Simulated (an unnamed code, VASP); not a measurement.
**Bi2Te3: VASP beside the unnamed code**

File INCAR:

```
PREC     = Accurate       # precision mode
ENCUT    = 520            # plane-wave cutoff, eV
EDIFF    = 1E-7           # SCF threshold, eV
ISMEAR   = -1             # smearing method
SIGMA    = 0.01           # smearing width, eV
LREAL    = F              # projectors in reciprocal space
LASPH    = T              # aspherical terms in the spheres
NELM     = 80             # most SCF steps
ALGO     = Normal         # electronic algorithm
ISIF     = 2              # what is computed and relaxed
LWAVE    = F              # write WAVECAR
LCHARG   = T              # write CHGCAR
GGA      = PE             # functional
LELF     = T              # ELF
LVHAR    = T            
NBANDS   = 32             # bands
```

Contents of KPOINTS:

```
Automatic mesh
0
Gamma
  6 6 6
```

POSCAR

```
Bi2Te3
1.0
    2.1930000000      1.2661290000     10.1656670000
   -2.1930000000      1.2661290000     10.1656670000
    0.0000000000     -2.5322580000     10.1656670000
Bi Te
2 3
Direct
    0.4000000000      0.4000000000      0.4000000000
    0.6000000000      0.6000000000      0.6000000000
    0.0000000000      0.0000000000      0.0000000000
    0.2095000000      0.2095000000      0.2095000000
    0.7905000000      0.7905000000      0.7905000000
```

Input for the unnamed code:

```yaml
crystal:
  lattice:
    - [2.193, 1.266129, 10.165667]
    - [-2.193, 1.266129, 10.165667]
    - [0.0, -2.532258, 10.165667]
  atoms:
    - { symbol: Bi, position: [0.4, 0.4, 0.4] }
    - { symbol: Bi, position: [0.6, 0.6, 0.6] }
    - { symbol: Te, position: [0.0, 0.0, 0.0] }
    - { symbol: Te, position: [0.2095, 0.2095, 0.20950000000000002] }
    - { symbol: Te, position: [0.7905, 0.7905, 0.7905] }
basis:
  ecutwfc: 510.0
kpoints:
  mp_grid:
    grid: [6, 6, 6]
hamiltonian:
  xc: pbe
scf:
  convergence:
    dr2_threshold: 1.0e-10
  occupations:
    method: fermi_dirac
    width: 0.01
output:
  forces: true
```

Alike in both runs: task single point; functional PBE; k mesh 6 × 6 × 6; occupations fermi-dirac, width 0.01 eV; no spin polarisation.

```csv
,VASP,unnamed code
version,VASP 6.6.1,unnamed code
potentials or method,"VASP PAW PBE potentials, release 64 (Bi_d, Te), cutoff 520 eV","plane waves, PAW"
valence electrons in the cell,48,78
```

```tsv
	VASP	unnamed code	unnamed code less VASP
rms of the force components (eV/Å)	0.011	0.017	+0.0061
```

Atom by atom the forces differ by 0.006 eV/Å (rms over components). VASP's potentials hold 48 valence electrons a cell and the unnamed code's 78, so a difference there can come from the potentials and not from the codes.

Neither program's run includes spin-orbit coupling.
